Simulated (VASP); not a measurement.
# Si20H8CO in VASP: further runs

Si20H8CO is run at these levels: PBE; tasks: single point.

Program: VASP 6.6.1. These are calculated values, not measurements. Logs are shortened: lines on timing, memory, paths and dates and some standing lists are left out, and cuts for length are marked.

## 1. The cell of the first run

The cell holds a slab with vacuum, 30 atoms: a = 7.679 Å, b = 7.679 Å, c = 17.256 Å, α = 90.00°, β = 90.00°, γ = 90.00°.

## 2. Single point, PBE

File INCAR:

```
PREC = Accurate ; ENCUT = 520
EDIFF = 1E-6 ; ISMEAR = -1
SIGMA = 0.02 ; LREAL = F
LASPH = T ; NELM = 120
ALGO = Normal ; ISIF = 2
LWAVE = F ; LCHARG = T
GGA = PE ; LELF = T
LVHAR = T ; NBANDS = 70
GGA_COMPAT = F ; NELMDL = -8
```

File KPOINTS:

```
regular mesh
0
Gamma
  2 2 1
```

File POSCAR:

```
Si20H8CO
1.0
    7.6791800000      0.0000000000      0.0000000000
    0.0000000000      7.6791800000      0.0000000000
    0.0000000000      0.0000000000     17.2555000000
H Si C O
8 20 1 1
Direct
    0.4093920000      0.0000000000      0.0579525000
    0.0906080000      0.0000000000      0.0579525000
    0.9093920000      0.0000000000      0.0579525000
    0.5906080000      0.0000000000      0.0579525000
    0.4093920000      0.5000000000      0.0579525000
    0.0906080000      0.5000000000      0.0579525000
    0.9093920000      0.5000000000      0.0579525000
    0.5906080000      0.5000000000      0.0579525000
    0.2500000000      0.0000000000      0.1081105000
    0.7500000000      0.0000000000      0.1081105000
    0.2500000000      0.5000000000      0.1081105000
    0.7500000000      0.5000000000      0.1081105000
    0.2498939844      0.2503505447      0.1833994857
    0.7500326170      0.2503433274      0.1833951443
    0.2499986673      0.7493858957      0.1898954097
    0.7499783188      0.7493850113      0.1898821822
   -0.0000460785      0.2413879611      0.2601762000
    0.4999642693      0.2424959169      0.2598035455
   -0.0000438540      0.7533470023      0.2715943016
    0.5000080264      0.7536998295      0.2715318063
   -0.0001196683      0.0101709936      0.3491426122
    0.5000154894      0.0111733067      0.3482189542
   -0.0001055791      0.4906910736      0.3456788003
    0.4999748401      0.4912989652      0.3457485087
    0.2509748322      0.0615878835      0.4271043185
    0.7489476761      0.0614630830      0.4272539099
    0.2501204750      0.3459810321      0.3846834829
    0.7497368338      0.3458724376      0.3847685073
    0.4965174943      0.7622849149      0.5200993718
    0.4951110874      0.7527770158      0.5859379686
```

Potentials or basis: VASP PAW PBE potentials, release 64 (H, Si, C, O).

Run with:

```console
cat potpaw_PBE.64/H/POTCAR potpaw_PBE.64/Si/POTCAR potpaw_PBE.64/C/POTCAR potpaw_PBE.64/O/POTCAR > POTCAR
mpirun -np 1 vasp_std > vasp.out
```

OUTCAR:

```text
PREC = Accurate
   ENCUT = 520
   EDIFF = 1E-6
   ISMEAR = -1
   LREAL = F
   LASPH = T
   NELM = 120
   ISIF = 2
   GGA = PE
   NELMDL = -8

 ion  position               nearest neighbor table
   1  0.409  0.000  0.058-   9 1.50
   2  0.091  0.000  0.058-   9 1.50
   3  0.909  0.000  0.058-  10 1.50
   4  0.591  0.000  0.058-  10 1.50
   5  0.409  0.500  0.058-  11 1.50
   6  0.091  0.500  0.058-  11 1.50
   7  0.909  0.500  0.058-  12 1.50
   8  0.591  0.500  0.058-  12 1.50
   9  0.250  0.000  0.108-   1 1.50   2 1.50  13 2.32  15 2.39
  10  0.750  0.000  0.108-   3 1.50   4 1.50  14 2.32  16 2.39
  11  0.250  0.500  0.108-   5 1.50   6 1.50  13 2.32  15 2.38
  12  0.750  0.500  0.108-   7 1.50   8 1.50  14 2.32  16 2.38
  13  0.250  0.250  0.183-  11 2.32   9 2.32  18 2.33  17 2.33
  14  0.750  0.250  0.183-  12 2.32  10 2.32  18 2.33  17 2.33
  15  0.250  0.749  0.190-  11 2.38  20 2.38  19 2.38   9 2.39
  16  0.750  0.749  0.190-  12 2.38  20 2.38  19 2.38  10 2.39
  17  1.000  0.241  0.260-  14 2.33  13 2.33  21 2.35  23 2.42  27 2.99  28 2.99
  18  0.500  0.242  0.260-  13 2.33  14 2.33  22 2.34  24 2.42  27 2.99  28 2.99
  19  1.000  0.753  0.272-  16 2.38  15 2.38  21 2.38  23 2.39
  20  0.500  0.754  0.272-  22 2.38  16 2.38  15 2.38  24 2.39
  21  1.000  0.010  0.349-  17 2.35  19 2.38  25 2.38  26 2.38
  22  0.500  0.011  0.348-  18 2.34  25 2.38  20 2.38  26 2.38
  23  1.000  0.491  0.346-  27 2.32  28 2.32  19 2.39  17 2.42
  24  0.500  0.491  0.346-  27 2.32  28 2.32  20 2.39  18 2.42
  25  0.251  0.062  0.427-  27 2.30  22 2.38  21 2.38
  26  0.749  0.061  0.427-  28 2.30  22 2.38  21 2.38
  27  0.250  0.346  0.385-  25 2.30  24 2.32  23 2.32  17 2.99  18 2.99
  28  0.750  0.346  0.385-  26 2.30  24 2.32  23 2.32  17 2.99  18 2.99
  29  0.497  0.762  0.520-  30 1.14
  30  0.495  0.753  0.586-  29 1.14

  LATTYP: Found a simple tetragonal cell.
 ALAT       =     7.6791800000
 C/A-ratio  =     2.2470498152

  Lattice vectors:

 A1 = (   7.6791800000,   0.0000000000,   0.0000000000)
 A2 = (   0.0000000000,   7.6791800000,   0.0000000000)
 A3 = (   0.0000000000,   0.0000000000,  17.2555000000)

Analysis of symmetry for initial positions (statically):
=====================================================================
 Subroutine PRICEL returns:
 Original cell was already a primitive cell.

 Routine SETGRP: Setting up the symmetry group for a
 simple tetragonal supercell.

 Subroutine GETGRP returns: Found  1 space group operations
 (whereof  1 operations were pure point group operations)
 out of a pool of 16 trial point group operations.

The static configuration has the point symmetry C_1 .

Analysis of symmetry for dynamics (positions and initial velocities):
=====================================================================
 Subroutine PRICEL returns:
 Original cell was already a primitive cell.

 Routine SETGRP: Setting up the symmetry group for a
 simple tetragonal supercell.

 Subroutine GETGRP returns: Found  1 space group operations
 (whereof  1 operations were pure point group operations)
 out of a pool of 16 trial point group operations.

The dynamic configuration has the point symmetry C_1 .

 Subroutine INISYM returns: Found  1 space group operations
 (whereof  1 operations are pure point group operations),
 and found     1 'primitive' translations

----------------------------------------------------------------------------------------

                                     Primitive cell

  volume of cell :    1017.5535

  direct lattice vectors                    reciprocal lattice vectors
     7.679180000  0.000000000  0.000000000     0.130222237  0.000000000  0.000000000
     0.000000000  7.679180000  0.000000000     0.000000000  0.130222237  0.000000000
     0.000000000  0.000000000 17.255500000     0.000000000  0.000000000  0.057952537

  length of vectors
     7.679180000  7.679180000 17.255500000     0.130222237  0.130222237  0.057952537

  position of ions in fractional coordinates (direct lattice)
[... 50 lines left out ...]
 non-spin polarized calculation
  energy-cutoff  :      520.00
  volume of cell :     1017.55
 maximum number of plane-waves:     27424
 NGX is ok and might be reduce to    60

 number of electron      97.9999994 magnetization

 Free energy of the ion-electron system (eV)
  ---------------------------------------------------
  ext. energy  EPLUGINS =         0.00000000
  ---------------------------------------------------
  free energy    TOTEN  =      -142.97993245 eV

  energy without entropy =     -142.97993244  energy(sigma->0) =     -142.97993245

 E-fermi :  -0.2125     XC(G=0):  -5.0508

 val. band max:       -0.5672258175   @ k =   0.5000   0.5000   0.0000
 cond. band min:       0.1388356578   @ k =   0.0000   0.0000   0.0000
 fundamental gap:      0.7060614753
 Fermi energy:        -0.2124700711

 k-point     1 :       0.0000    0.0000    0.0000
  band No.  band energies     occupation
      1     -24.7468      2.00000
      2     -12.0637      2.00000
      3     -10.8660      2.00000
      4     -10.1746      2.00000
      5     -10.0032      2.00000
      6     -10.0006      2.00000
[... 53 lines left out ...]
     60       2.2790      0.00000
     61       2.2976      0.00000

 k-point     2 :       0.5000    0.0000    0.0000
  band No.  band energies     occupation
      1     -24.7469      2.00000
      2     -11.5166      2.00000
      3     -11.5150      2.00000
      4     -10.3973      2.00000
      5     -10.3949      2.00000
      6      -9.5168      2.00000
[... 53 lines left out ...]
     60       2.4584      0.00000
     61       2.4899      0.00000

 k-point     3 :       0.0000    0.5000    0.0000
  band No.  band energies     occupation
      1     -24.7469      2.00000
      2     -11.8479      2.00000
      3     -11.0644      2.00000
      4     -10.4962      2.00000
      5      -9.8555      2.00000
      6      -9.8511      2.00000
[... 53 lines left out ...]
     60       2.5645      0.00000
     61       2.6534      0.00000

 k-point     4 :       0.5000    0.5000    0.0000
  band No.  band energies     occupation
      1     -24.7469      2.00000
      2     -11.2872      2.00000
      3     -11.2843      2.00000
      4     -10.5547      2.00000
      5     -10.5543      2.00000
      6     -10.0231      2.00000
[... 53 lines left out ...]
     60       3.0000      0.00000
     61       3.0156      0.00000
 [bands above 61 left out]

------------------------ aborting loop because EDIFF is reached ----------------------------------------

  FORCE on cell =-STRESS in cart. coord.  units (eV):
  Direction    XX          YY          ZZ          XY          YZ          ZX
  --------------------------------------------------------------------------------------
  -------------------------------------------------------------------------------------
  Total       19.9513257      0.8244365      0.7584855     -0.0057747     -0.0184140      0.0001518
  in kB       31.4141344      1.2981072      1.1942648     -0.0090925     -0.0289935      0.0002390
  external PRESSURE =      11.3021688 kB  Pullay stress =       0.0000000 kB

 VOLUME and BASIS-vectors are now :
 -----------------------------------------------------------------------------
  energy-cutoff  :      520.00
  volume of cell :     1017.55
      direct lattice vectors                 reciprocal lattice vectors
     7.679180000  0.000000000  0.000000000     0.130222237  0.000000000  0.000000000
     0.000000000  7.679180000  0.000000000     0.000000000  0.130222237  0.000000000
     0.000000000  0.000000000 17.255500000     0.000000000  0.000000000  0.057952537

 POSITION                                       TOTAL-FORCE (eV/Angst)
 -----------------------------------------------------------------------------------
      3.14379      0.00000      1.00000        -0.605802     -0.092298     -0.009801
      0.69580      0.00000      1.00000         0.609522     -0.094118     -0.013681
      6.98338      0.00000      1.00000        -0.609529     -0.093958     -0.013666
      4.53539      0.00000      1.00000         0.606046     -0.092464     -0.010285
      3.14379      3.83959      1.00000        -0.633938      0.080263      0.000266
      0.69580      3.83959      1.00000         0.634846      0.084182     -0.004604
[... 22 lines left out ...]
      3.81285      5.85372      8.97457         0.007974      0.057181     -0.867616
      3.80205      5.78071     10.11065        -0.007043     -0.055816      0.868666
 -----------------------------------------------------------------------------------
    total drift:                               -0.000191     -0.000275     -0.000792

  FREE ENERGIE OF THE ION-ELECTRON SYSTEM (eV)
  ---------------------------------------------------
  free  energy   TOTEN  =      -142.9799324517 eV

  energy  without entropy=     -142.9799324428  energy(sigma->0) =     -142.97993245
```

Wall time 16 min (1 thread of Oxide Virtual Turin-like, shared host); peak memory 1 GiB.

Results:

| Quantity | Value |
| --- | --- |
| Free energy | -142.9799 eV |
| Largest force | 0.870 eV/Å |
| Band gap on the k mesh | 0.71 eV (least direct gap 0.80 eV) |

Forces in eV/Å, atoms in the order of the input:
```
H   -0.606 -0.092 -0.010
H    0.610 -0.094 -0.014
H   -0.610 -0.094 -0.014
H    0.606 -0.092 -0.010
H   -0.634  0.080  0.000
H    0.635  0.084 -0.005
H   -0.635  0.084 -0.005
H    0.634  0.081  0.000
Si  -0.006 -0.212  0.032
Si   0.005 -0.212  0.030
Si  -0.014  0.234  0.006
Si   0.013  0.233  0.005
Si  -0.001  0.001 -0.001
Si   0.001  0.002 -0.001
Si   0.000 -0.001  0.000
Si   0.000 -0.001  0.000
Si   0.000 -0.001  0.001
Si   0.001 -0.001  0.003
Si   0.000  0.001  0.000
Si   0.000  0.002  0.000
Si   0.001  0.001 -0.001
Si   0.001  0.000 -0.002
Si  -0.001 -0.004 -0.005
Si   0.000 -0.005 -0.003
Si  -0.001 -0.001  0.000
Si  -0.001 -0.001 -0.002
Si   0.000  0.004 -0.003
Si   0.000  0.003 -0.005
C    0.008  0.057 -0.868
O   -0.007 -0.056  0.869
```

Caveat: there is no dipole correction, which matters where the two faces differ.

## 3. Single point, PBE

File INCAR:

```
SYSTEM = Si20H8CO
ALGO = Normal
EDIFF = 1E-6
ENCUT = 520
GGA = PE
GGA_COMPAT = .FALSE.
ISIF = 2
ISMEAR = -1
LASPH = .TRUE.
LCHARG = .FALSE.
LREAL = .FALSE.
LWAVE = .FALSE.
NBANDS = 70
NELM = 120
NELMDL = -8
PREC = Accurate
SIGMA = 0.02
```

File KPOINTS:

```
k-points
0
G
  2 2 1
  0 0 0
```

File POSCAR:

```
Si20H8CO
1.0
    7.6791800000      0.0000000000      0.0000000000
    0.0000000000      7.6791800000      0.0000000000
    0.0000000000      0.0000000000     17.2555000000
H Si C O
8 20 1 1
Direct
    0.4093920100      0.0000000000      0.0579525400
    0.0906079700      0.0000000000      0.0579525400
    0.9093919800      0.0000000000      0.0579525400
    0.5906079500      0.0000000000      0.0579525400
    0.4093920100      0.4999999800      0.0579525400
    0.0906079700      0.4999999800      0.0579525400
    0.9093919800      0.4999999800      0.0579525400
    0.5906079500      0.4999999800      0.0579525400
    0.2499999900      0.0000000000      0.1081104600
    0.7499999700      0.0000000000      0.1081104600
    0.2499999900      0.4999999800      0.1081104600
    0.7499999700      0.4999999800      0.1081104600
    0.2500695862      0.2505451264      0.1825965635
    0.7500197014      0.2477095945      0.1860347781
    0.2500136152      0.7520602712      0.1874601493
    0.7499795781      0.7502491158      0.1900667908
    0.0038921955      0.2573775441      0.2614107831
    0.4961934787      0.2573691624      0.2614496956
    0.0035381142      0.7566589338      0.2698315877
    0.4964468485      0.7567087805      0.2698614104
    0.0180200684      0.0131035725      0.3482593463
    0.4819484794      0.0131630935      0.3483505444
    0.0297880808      0.4984511318      0.3452505795
    0.4704296917      0.4984645031      0.3452722350
    0.2497260462     -0.0561144792      0.4464733432
    0.7499951517      0.1152340434      0.3955221100
    0.2500615718      0.2259837437      0.4145794502
    0.7501368427      0.4135195963      0.4003630182
    0.2501993399      0.4471361683      0.3879465712
    0.7487662169      0.2566756835      0.4736148463
```

Potentials or basis: VASP PAW PBE potentials, release 64 (H, Si, C, O).

Run with:

```console
cat potpaw_PBE.64/H/POTCAR potpaw_PBE.64/Si/POTCAR potpaw_PBE.64/C/POTCAR potpaw_PBE.64/O/POTCAR > POTCAR
mpirun -np 1 vasp_std > vasp.out
```

Wall time 18 min (1 thread of Oxide Virtual Turin-like, shared host); peak memory 0.96 GiB.

Results (log left out):

```yaml
Free_energy: -144.0612 eV
Largest_force: 0.654 eV/Å
Band_gap_on_the_k_mesh: 0.65 eV (least direct gap 1.06 eV)
```

Forces on the atoms (eV/Å):
```
H   -0.648 -0.069 -0.041
H    0.649 -0.068 -0.041
H   -0.613 -0.081  0.034
H    0.613 -0.081  0.034
H   -0.630  0.120 -0.048
H    0.630  0.119 -0.047
H   -0.585  0.072  0.036
H    0.585  0.072  0.036
Si   0.000 -0.048 -0.212
Si   0.001 -0.147  0.128
Si   0.001  0.138 -0.142
Si  -0.001 -0.031  0.281
Si  -0.001 -0.002 -0.004
Si  -0.001 -0.002  0.005
Si   0.001  0.001 -0.006
Si  -0.001  0.006  0.005
Si   0.002  0.003  0.001
Si   0.000  0.004 -0.002
Si   0.005  0.000 -0.005
Si  -0.008  0.000 -0.005
Si  -0.004  0.000  0.011
Si   0.005 -0.009  0.000
Si   0.017 -0.007  0.007
Si   0.002  0.002 -0.010
Si   0.005  0.020  0.002
Si  -0.014 -0.038 -0.045
Si   0.003 -0.033 -0.009
Si  -0.020  0.044 -0.035
C   -0.014  0.016 -0.005
O    0.023  0.002  0.078
```

Levels at points of the mesh, in eV from the valence-band top:
| k point | band 47 | band 48 | band 49 | band 50 | band 51 | band 52 |
| --- | --- | --- | --- | --- | --- | --- |
| (0.00, 0.00, 0.00) | -0.61 | -0.54 | -0.48 | 0.65 | 0.70 | 1.37 |
| (0.50, 0.00, 0.00) | -0.60 | -0.22 | -0.17 | 0.89 | 1.33 | 1.53 |
| (0.00, 0.50, 0.00) | -0.81 | -0.56 | -0.31 | 0.83 | 1.32 | 1.43 |
| (0.50, 0.50, 0.00) | -1.04 | -0.11 | 0.00 | 1.10 | 1.82 | 1.90 |

Caveat: there is no dipole correction, which matters where the two faces differ.

## 4. Single point, PBE

File INCAR:

```
  PREC = Accurate
  ENCUT = 520
  EDIFF = 1E-6
  ISMEAR = -1
  SIGMA = 0.02
  LREAL = F
  LASPH = T
  NELM = 120
  ALGO = Normal
  ISIF = 2
  LWAVE = F
  LCHARG = F
  GGA = PE
  NBANDS = 70
  GGA_COMPAT = F
  NELMDL = -8
```

File KPOINTS:

```
Automatic mesh
0
Gamma
  2 2 1
```

File POSCAR:

```
Si20H8CO
1.0
    7.6791800000      0.0000000000      0.0000000000
    0.0000000000      7.6791800000      0.0000000000
    0.0000000000      0.0000000000     17.2555000000
H Si C O
8 20 1 1
Direct
    0.4093920184      0.0000000000      0.0579524789
    0.0906079816      0.0000000000      0.0579524789
    0.9093920184      0.0000000000      0.0579524789
    0.5906079816      0.0000000000      0.0579524789
    0.4093920184      0.5000000000      0.0579524789
    0.0906079816      0.5000000000      0.0579524789
    0.9093920184      0.5000000000      0.0579524789
    0.5906079816      0.5000000000      0.0579524789
    0.2500000000      0.0000000000      0.1081105155
    0.7500000000      0.0000000000      0.1081105155
    0.2500000000      0.5000000000      0.1081105155
    0.7500000000      0.5000000000      0.1081105155
    0.2498939991      0.2503505583      0.1833994958
    0.7500325556      0.2503432658      0.1833951494
    0.2499986978      0.7493858719      0.1898953957
    0.7499783831      0.7493849604      0.1898821825
   -0.0000460987      0.2413880128      0.2601761757
    0.4999643191      0.2424959436      0.2598035409
   -0.0000438849      0.7533469719      0.2715942743
    0.5000080738      0.7536998742      0.2715318015
   -0.0001196742      0.0101710078      0.3491425922
    0.5000154964      0.0111733284      0.3482189447
   -0.0001056102      0.4906910634      0.3456788270
    0.4999748671      0.4912989408      0.3457484860
    0.2509748437      0.0615878258      0.4271043435
    0.7489476741      0.0614630729      0.4272539190
    0.2501204556      0.3459810813      0.3846834922
    0.7497368209      0.3458724760      0.3847685086
    0.4965174667      0.7622849054      0.5200993886
    0.4951110665      0.7527769892      0.5859379908
```

Run with:

```console
cat potpaw_PBE.64/H/POTCAR potpaw_PBE.64/Si/POTCAR potpaw_PBE.64/C/POTCAR potpaw_PBE.64/O/POTCAR > POTCAR
mpirun -np 1 vasp_std > vasp.out
```

Wall time 15 min (1 thread of Oxide Virtual Turin-like, shared host); peak memory 1 GiB.

The run converged. Its results:

```
Free energy            : -142.9799 eV
Largest force          : 0.870 eV/Å
Band gap on the k mesh : 0.71 eV (least direct gap 0.80 eV)
```

Forces on the atoms (eV/Å):
```
H   -0.606 -0.092 -0.010
H    0.610 -0.094 -0.014
H   -0.610 -0.094 -0.014
H    0.606 -0.092 -0.010
H   -0.634  0.080  0.000
H    0.635  0.084 -0.005
H   -0.635  0.084 -0.004
H    0.634  0.081  0.000
Si  -0.006 -0.212  0.032
Si   0.005 -0.212  0.030
Si  -0.014  0.234  0.006
Si   0.013  0.233  0.005
Si  -0.001  0.001 -0.001
Si   0.001  0.002 -0.001
Si   0.000 -0.001  0.000
Si   0.000 -0.001  0.000
Si   0.000 -0.001  0.001
Si   0.001 -0.001  0.003
Si   0.000  0.001  0.000
Si   0.000  0.002  0.000
Si   0.001  0.001 -0.001
Si   0.001  0.000 -0.002
Si  -0.001 -0.004 -0.005
Si   0.000 -0.005 -0.003
Si  -0.001 -0.001  0.000
Si  -0.001 -0.001 -0.002
Si   0.000  0.004 -0.003
Si   0.000  0.003 -0.005
C    0.008  0.057 -0.868
O   -0.007 -0.056  0.869
```

Levels at points of the mesh, in eV from the valence-band top:
| k point | band 47 | band 48 | band 49 | band 50 | band 51 | band 52 |
| --- | --- | --- | --- | --- | --- | --- |
| (0.00, 0.00, 0.00) | -0.46 | -0.34 | -0.09 | 0.71 | 0.84 | 1.33 |
| (0.50, 0.00, 0.00) | -0.52 | -0.11 | -0.08 | 1.27 | 1.29 | 1.87 |
| (0.00, 0.50, 0.00) | -0.41 | -0.11 | -0.05 | 0.87 | 0.93 | 1.64 |
| (0.50, 0.50, 0.00) | -1.09 | -0.06 | 0.00 | 1.49 | 1.55 | 1.99 |

Caveat: there is no dipole correction, which matters where the two faces differ.
